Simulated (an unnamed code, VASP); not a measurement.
**Te3O7 in VASP and in the unnamed code**

```
CELL_PARAMETERS angstrom
2.99983 1.73195 8.01773
-2.99983 1.73195 8.01773
0.00000 -3.46391 8.01773
ATOMIC_POSITIONS crystal
Te 0.41486 0.41486 0.41486
Te 0.58514 0.58514 0.58514
Te 0.00000 0.00000 0.00000
O 0.50000 0.50000 0.50000
O 0.21482 0.21482 0.73002
O 0.73002 0.21482 0.21482
O 0.21482 0.73002 0.21482
O 0.78518 0.26998 0.78518
O 0.26998 0.78518 0.78518
O 0.78518 0.78518 0.26998
```

Alike in both runs: functional PBE; k mesh 3 × 3 × 3; occupations gaussian, width 0.1 eV; no spin polarisation.

The unnamed code relaxed the structure, and its values are those at the end. VASP's run is a single point on that final structure, the one shown.

|  | VASP | unnamed code |
| --- | --- | --- |
| version | VASP 6.6.1 | unnamed code |
| potentials or method | VASP PAW PBE potentials, release 64 (Te, O) | scalar-relativistic, plane waves, PAW |
| plane-wave cutoff (eV) | 520 | 420 |
| valence electrons in the cell | 60 | 90 |

|  | VASP | unnamed code | unnamed code less VASP |
| --- | --- | --- | --- |
| gap on the k mesh at the Fermi level (eV) | 0.50 | 0.51 | +0.005 |
| least direct gap on the mesh (eV) | 0.50 | 0.51 | +0.005 |
| pressure (GPa) | -0.4 | -0.2 | +0.17 |
| rms of the force components (eV/Å) | 0.034 | 0.013 | -0.0208 |

VASP's potentials hold 60 valence electrons a cell and the unnamed code's 90, so a difference there can come from the potentials and not from the codes.

Spin-orbit coupling is off throughout.

Time and hardware:

- unnamed code: 42 s of wall time on 1 thread of an Arm Neoverse V1, started by `dft run input.yaml --threads 1 --pin off --max-ram 2560MiB --backend cpu --events-out ev --progress --plain --runs-dir out`.

Each time is that of a single run on a host shared with other jobs, which can slow it. The unnamed code's time covers its whole relaxation, of 6 steps. The unnamed code was a development build. These times show the scale of the cost.
